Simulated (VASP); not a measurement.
# MoSe2 in VASP: molecular dynamics with PBE+D3(BJ)

Aim: the molecular dynamics of MoSe2 with PBE+D3(BJ).

Everything below comes from runs of VASP 6.6.1. Logs are shortened: lines on timing, memory, paths and dates and some standing lists are left out, and cuts for length are marked.

## Step 1: The cell of the first run

The cell holds a slab with vacuum, 12 atoms: a = 6.640 Å, b = 6.640 Å, c = 15.150 Å, α = 90.00°, β = 90.00°, γ = 120.00°.

## Step 2: Molecular dynamics, PBE+D3(BJ)

File INCAR:

```
PREC = Normal ; ENCUT = 350
EDIFF = 1E-5 ; ISMEAR = -1
SIGMA = 0.02 ; LREAL = False
LASPH = True ; NELM = 120
ALGO = Normal ; ISIF = 2
LWAVE = False ; LCHARG = False
GGA = PE ; IVDW = 12
NBANDS = 64 ; IBRION = 0
NSW = 40 ; POTIM = 3.0
TEBEG = 500.0 ; TEEND = 500.0
ISYM = 0 ; NELMIN = 4
RANDOM_SEED = 979428 0 0 ; MDALGO = 2
SMASS = 0 ; GGA_COMPAT = False
MAXMIX = 40 ; NELMDL = -8
```

File KPOINTS:

```
Automatic mesh
0
Gamma
  2 2 1
```

File POSCAR:

```
MoSe2
1.0
    6.6400000000      0.0000000000      0.0000000000
   -3.3200000000      5.7504090000      0.0000000000
    0.0000000000      0.0000000000     15.1500000000
Mo Se
4 8
Direct
    0.0000000000      0.0000000000      0.1699670000
   -0.0000000100      0.4999999900      0.1699670000
    0.5000000100      0.0000000000      0.1699670000
    0.5000000000      0.4999999900      0.1699670000
    0.3333333400      0.1666666600      0.2795909900
    0.3333333400      0.1666666600      0.0603430100
    0.3333333200      0.6666666500      0.2795909900
    0.3333333200      0.6666666500      0.0603430100
    0.8333333500      0.1666666600      0.2795909900
    0.8333333500      0.1666666600      0.0603430100
    0.8333333400      0.6666666500      0.2795909900
    0.8333333400      0.6666666500      0.0603430100
```

Potentials or basis: VASP PAW PBE potentials, release 64 (Mo_sv, Se).

Run with:

```sh
cat potpaw_PBE.64/Mo_sv/POTCAR potpaw_PBE.64/Se/POTCAR > POTCAR
mpirun -np 1 vasp_std > vasp.out
```

OUTCAR:

```text
PREC = Normal
   ENCUT = 350
   EDIFF = 1E-5
   ISMEAR = -1
   LREAL = False
   LASPH = True
   NELM = 120
   ISIF = 2
   GGA = PE
   IVDW = 12
   IBRION = 0
   NSW = 40
   POTIM = 3.0
   TEBEG = 500.0
   ISYM = 0
   NELMIN = 4
   NELMDL = -8
 IVDW          = 12

 ion  position               nearest neighbor table
   1  0.000  0.000  0.170-   9 2.54  10 2.54   5 2.54   6 2.54  11 2.54  12 2.54   3 3.32   3 3.32
                             2 3.32   4 3.32   2 3.32   4 3.32
   2  1.000  0.500  0.170-  11 2.54  12 2.54   7 2.54   8 2.54   9 2.54  10 2.54   4 3.32   3 3.32
                             4 3.32   1 3.32   1 3.32   3 3.32
   3  0.500  0.000  0.170-   5 2.54   6 2.54   9 2.54  10 2.54   7 2.54   8 2.54   1 3.32   2 3.32
                             1 3.32   4 3.32   4 3.32   2 3.32
   4  0.500  0.500  0.170-   7 2.54   8 2.54  11 2.54  12 2.54   5 2.54   6 2.54   2 3.32   2 3.32
                             1 3.32   3 3.32   1 3.32   3 3.32
   5  0.333  0.167  0.280-   3 2.54   1 2.54   4 2.54
   6  0.333  0.167  0.060-   3 2.54   1 2.54   4 2.54
   7  0.333  0.667  0.280-   2 2.54   4 2.54   3 2.54
   8  0.333  0.667  0.060-   2 2.54   4 2.54   3 2.54
   9  0.833  0.167  0.280-   1 2.54   3 2.54   2 2.54
  10  0.833  0.167  0.060-   1 2.54   3 2.54   2 2.54
  11  0.833  0.667  0.280-   2 2.54   4 2.54   1 2.54
  12  0.833  0.667  0.060-   2 2.54   4 2.54   1 2.54

IMPORTANT INFORMATION: All symmetrisations will be switched off!
NOSYMM: (Re-)initialisation of all symmetry stuff for point group C_1.

----------------------------------------------------------------------------------------

                                     Primitive cell

  volume of cell :     578.4681

  direct lattice vectors                    reciprocal lattice vectors
     6.640000000  0.000000000  0.000000000     0.150602410  0.086950337  0.000000000
    -3.320000000  5.750409000  0.000000000     0.000000000  0.173900674  0.000000000
     0.000000000  0.000000000 15.150000000     0.000000000  0.000000000  0.066006601

  length of vectors
     6.640000000  6.640000276 15.150000000     0.173900681  0.173900674  0.066006601

  position of ions in fractional coordinates (direct lattice)
     0.000000000  0.000000000  0.169967000
     0.999999990  0.499999990  0.169967000
     0.500000010  0.000000000  0.169967000
     0.500000000  0.499999990  0.169967000
     0.333333340  0.166666660  0.279590990
     0.333333340  0.166666660  0.060343010
     0.333333320  0.666666650  0.279590990
     0.333333320  0.666666650  0.060343010
     0.833333350  0.166666660  0.279590990
     0.833333350  0.166666660  0.060343010
     0.833333340  0.666666650  0.279590990
     0.833333340  0.666666650  0.060343010

  ion indices of the primitive-cell ions
   primitive index   ion index
                 1           1
                 2           2
                 3           3
                 4           4
                 5           5
                 6           6
                 7           7
                 8           8
                 9           9
                10          10
                11          11
                12          12

----------------------------------------------------------------------------------------

 KPOINTS: Automatic mesh

Automatic generation of k-mesh.
 Grid dimensions read from file:
 generate k-points for:    2    2    1

 Generating k-lattice:

  Cartesian coordinates                     Fractional coordinates (reciprocal lattice)
     0.075301205  0.043475168  0.000000000     0.500000000  0.000000000  0.000000000
     0.000000000  0.086950337  0.000000000     0.000000000  0.500000000  0.000000000
     0.000000000  0.000000000  0.066006601     0.000000000  0.000000000  1.000000000

  Length of vectors
     0.086950341  0.086950337  0.066006601

  Shift w.r.t. Gamma in fractional coordinates (k-lattice)
     0.000000000  0.000000000  0.000000000

 Subroutine IBZKPT returns following result:
 ===========================================

 Found      4 irreducible k-points:

 Following reciprocal coordinates:
            Coordinates               Weight
  0.000000  0.000000  0.000000      1.000000
  0.500000  0.000000  0.000000      1.000000
  0.000000  0.500000  0.000000      1.000000
  0.500000  0.500000  0.000000      1.000000
   k-points           NKPTS =      4   k-points in BZ     NKDIM =      4   number of bands    NBANDS=     64
   number of dos      NEDOS =    301   number of ions     NIONS =     12
   total plane-waves  NPLWV =  63000
   dimension x,y,z NGX =    30 NGY =   30 NGZ =   70
   dimension x,y,z NGXF=    60 NGYF=   60 NGZF=  140
   ions per type =               4   8
   NGX,Y,Z   is equivalent  to a cutoff of   7.51,  7.51,  7.68 a.u.
   NGXF,Y,Z  is equivalent  to a cutoff of  15.02, 15.02, 15.36 a.u.
 SYSTEM =  unknown system
   PREC   = normal    normal or accurate (medium, high low for compatibility)
   ISTART =      0    job   : 0-new  1-cont  2-samecut
   ICHARG =      2    charge: 1-file 2-atom 10-const
   ISPIN  =      1    spin polarized calculation?
   LNONCOLLINEAR =      F non collinear calculations
   LSORBIT =      F    spin-orbit coupling
   LASPH  =      T    aspherical Exc in radial PAW
   ENCUT  =  350.0 eV  25.72 Ry    5.07 a.u.  10.13 10.13 23.11*2*pi/ulx,y,z
   NELM   =    120;   NELMIN=  4; NELMDL= -8     # of ELM steps
   EDIFF  = 0.1E-04   stopping-criterion for ELM
   LREAL  =      F    real-space projection
   EDIFFG = 0.1E-03   stopping-criterion for IOM
   NSW    =     40    number of steps for IOM
   IBRION =      0    ionic relax: 0-MD 1-quasi-New 2-CG
   NFREE  =      0    steps in history (QN), initial steepest desc. (CG)
   ISIF   =      2    stress and relaxation
   ISYM   =      0    0-nonsym 1-usesym 2-fastsym
   POTIM  = 3.0000    time-step for ionic-motion
   TEBEG  =  500.0;   TEEND  = 500.0 temperature during run
   PSTRESS=    0.0 pullay stress
   NELECT =     104.0000    total number of electrons
   NUPDOWN=      -1.0000    fix difference up-down
   EMIN   =  10.00;   EMAX   =-10.00  energy-range for DOS
   EFERMI =   0.00;   METHOD = LEGACY
   ISMEAR =    -1;   SIGMA  =   0.02  broadening in eV -4-tet -1-fermi 0-gaus
   EFERMI_NEDOS =   21; number of points for ismear=-14 and -15
   IALGO  =     38    algorithm
   IMIX   =      4    mixing-type and parameters
     AMIX     =   0.40;   BMIX     =  1.00
     AMIX_MAG =   1.60;   BMIX_MAG =  1.00
  volume/ion in A,a.u.               =      48.21       325.31
  Fermi-wavevector in a.u.,A,eV,Ry     =   0.923973  1.746057 11.615659  0.853727
  Thomas-Fermi vector in A             =   2.049668
   LORBIT       =      0    0 simple, 1 ext, 2 COOP (PROOUT), +10 PAW based schemes
   GGA     = PE    functional components
   LHFCALC =     F    Hartree Fock is set to
   AEXX    =    0.0000 exact exchange contribution
   IVDW    =    12    specifies the selected vdW correction
   LEPSILON=     F    determine dielectric tensor
   LRPA    =     F    only Hartree local field effects (RPA)
 molecular dynamics for ions
 non-spin polarized calculation
  energy-cutoff  :      350.00
  volume of cell :      578.47
 maximum number of plane-waves:      8608
   NGX = 21   NGY = 21   NGZ = 47

--------------------------------------- Ionic step        1  -------------------------------------------

 number of electron     104.0000023 magnetization

 Free energy of the ion-electron system (eV)
  ---------------------------------------------------
  ext. energy  EPLUGINS =         0.00000000
  ---------------------------------------------------
  free energy    TOTEN  =       -80.14763523 eV

  energy without entropy =      -80.14763523  energy(sigma->0) =      -80.14763523

------------------------ aborting loop because EDIFF is reached ----------------------------------------

 Edisp (eV)   -4.10525

 E8    (eV) :    -1.8799

  FORCE on cell =-STRESS in cart. coord.  units (eV):
  Direction    XX          YY          ZZ          XY          YZ          ZX
  --------------------------------------------------------------------------------------
  -------------------------------------------------------------------------------------
  Total      -4.41556    -4.41567    -0.30418    -0.00009    -0.00000    -0.00000
  in kB     -12.22973   -12.23003    -0.84248    -0.00024    -0.00000    -0.00000
  external pressure =       -8.43 kB  Pullay stress =        0.00 kB
[... 153 lines left out ...]
  ENERGY OF THE ELECTRON-ION-THERMOSTAT SYSTEM (eV)
  ---------------------------------------------------
% ion-electron   TOTEN  =       -84.221673  see above
  kinetic energy EKIN   =         0.680008
  kin. lattice  EKIN_LAT=         0.000000  (temperature  478.25 K)
  nose potential ES     =        -0.000204
  nose kinetic   EPS    =         0.000005
  ---------------------------------------------------
  total energy   ETOTAL =       -83.541864 eV

[... ionic steps 4 to 37 ...]

--------------------------------------- Ionic step       38  -------------------------------------------

 number of electron     104.0000020 magnetization

------------------------ aborting loop because EDIFF is reached ----------------------------------------

 Edisp (eV)   -4.06288

 E8    (eV) :    -1.8588
[... 101 lines left out ...]
  ENERGY OF THE ELECTRON-ION-THERMOSTAT SYSTEM (eV)
  ---------------------------------------------------
% ion-electron   TOTEN  =       -82.282354  see above
  kinetic energy EKIN   =         1.513401
  kin. lattice  EKIN_LAT=         0.000000  (temperature 1064.38 K)
  nose potential ES     =        -2.778696
  nose kinetic   EPS    =         0.000879
  ---------------------------------------------------
  total energy   ETOTAL =       -83.546769 eV

--------------------------------------- Ionic step       40  -------------------------------------------

 number of electron     103.9999964 magnetization

 Free energy of the ion-electron system (eV)
  ---------------------------------------------------
  ext. energy  EPLUGINS =         0.00000000
  ---------------------------------------------------
  free energy    TOTEN  =       -78.26302617 eV

  energy without entropy =      -78.26302617  energy(sigma->0) =      -78.26302617

 E-fermi :  -0.0909     XC(G=0):  -5.2414

 val. band max:       -0.6334166431   @ k =   0.0000   0.0000   0.0000
 cond. band min:       0.8215585557   @ k =   0.5000   0.0000   0.0000
 fundamental gap:      1.4549751988
 Fermi energy:        -0.0909120287

 k-point     1 :       0.0000    0.0000    0.0000
  band No.  band energies     occupation
      1     -61.3265      2.00000
      2     -61.3088      2.00000
      3     -61.3066      2.00000
      4     -61.2676      2.00000
      5     -35.5803      2.00000
      6     -35.5538      2.00000
[... 56 lines left out ...]
     63       2.5861      0.00000
     64       3.0332      0.00000

 k-point     2 :       0.5000    0.0000    0.0000
  band No.  band energies     occupation
      1     -61.3194      2.00000
      2     -61.3158      2.00000
      3     -61.3060      2.00000
      4     -61.2684      2.00000
      5     -35.5424      2.00000
      6     -35.4957      2.00000
[... 56 lines left out ...]
     63       2.2159      0.00000
     64       2.3680      0.00000

 k-point     3 :       0.0000    0.5000    0.0000
  band No.  band energies     occupation
      1     -61.3206      2.00000
      2     -61.3129      2.00000
      3     -61.3079      2.00000
      4     -61.2682      2.00000
      5     -35.5413      2.00000
      6     -35.5154      2.00000
[... 56 lines left out ...]
     63       2.1578      0.00000
     64       2.4167      0.00000

 k-point     4 :       0.5000    0.5000    0.0000
  band No.  band energies     occupation
      1     -61.3212      2.00000
      2     -61.3118      2.00000
      3     -61.3082      2.00000
      4     -61.2683      2.00000
      5     -35.5276      2.00000
      6     -35.5086      2.00000
[... 105 lines left out ...]
  ENERGY OF THE ELECTRON-ION-THERMOSTAT SYSTEM (eV)
  ---------------------------------------------------
% ion-electron   TOTEN  =       -82.326450  see above
  kinetic energy EKIN   =         1.546267
  kin. lattice  EKIN_LAT=         0.000000  (temperature 1087.49 K)
  nose potential ES     =        -2.773923
  nose kinetic   EPS    =         0.006497
  ---------------------------------------------------
  total energy   ETOTAL =       -83.547609 eV
```

Run time: 35 min. Hardware: 1 thread of Intel Xeon 8259CL, shared host; peak memory 0.38 GiB.

What came out:

| Item | Value |
| --- | --- |
| Dispersion energy per atom | -0.339 eV |

The path:
```csv
step,potential energy change (eV),largest force (eV/Å),pressure (GPa),volume (Å³),temperature (K)
1,0.0000,0.0395,-0.84,578.47,500
2,0.0081,0.2396,-0.80,578.47,494
3,0.0312,0.4602,-0.76,578.47,478
4,0.0676,0.6569,-0.70,578.47,453
5,0.1149,0.8240,-0.65,578.47,422
6,0.1700,0.9652,-0.59,578.47,386
7,0.2299,1.0857,-0.55,578.47,349
8,0.2912,1.1964,-0.50,578.47,313
9,0.3512,1.2764,-0.47,578.47,279
10,0.4072,1.3345,-0.45,578.47,251
11,0.4576,1.4148,-0.44,578.47,228
12,0.5010,1.4843,-0.45,578.47,212
13,0.5371,1.5451,-0.47,578.47,203
14,0.5662,1.5976,-0.50,578.47,202
15,0.5893,1.6426,-0.55,578.47,208
16,0.6079,1.6800,-0.61,578.47,221
17,0.6240,1.7093,-0.68,578.47,242
18,0.6401,1.7296,-0.75,578.47,269
19,0.6587,1.7392,-0.82,578.47,302
20,0.6825,1.7360,-0.90,578.47,340
21,0.7141,1.7181,-0.97,578.47,383
22,0.7560,1.6823,-1.03,578.47,429
23,0.8104,1.6269,-1.09,578.47,476
24,0.8790,1.5492,-1.13,578.47,522
25,0.9628,1.6775,-1.15,578.47,566
26,1.0621,1.8990,-1.16,578.47,605
27,1.1759,2.2382,-1.15,578.47,637
28,1.3019,2.5893,-1.13,578.47,661
29,1.4364,2.9467,-1.09,578.47,677
30,1.5739,3.2945,-1.05,578.47,688
31,1.7077,3.6192,-1.01,578.47,696
32,1.8299,3.8976,-0.97,578.47,706
33,1.9326,4.1135,-0.96,578.47,725
34,2.0091,4.2470,-0.96,578.47,757
35,2.0547,4.2717,-0.98,578.47,805
36,2.0683,4.1811,-1.02,578.47,868
37,2.0531,3.9652,-1.07,578.47,940
38,2.0168,3.6292,-1.13,578.47,1010
39,1.9705,3.1924,-1.20,578.47,1064
40,1.9264,2.9027,-1.24,578.47,1087
```

Caveat: the k points lie up to 0.55 Å⁻¹ apart; there is no dipole correction, which matters where the two faces differ.
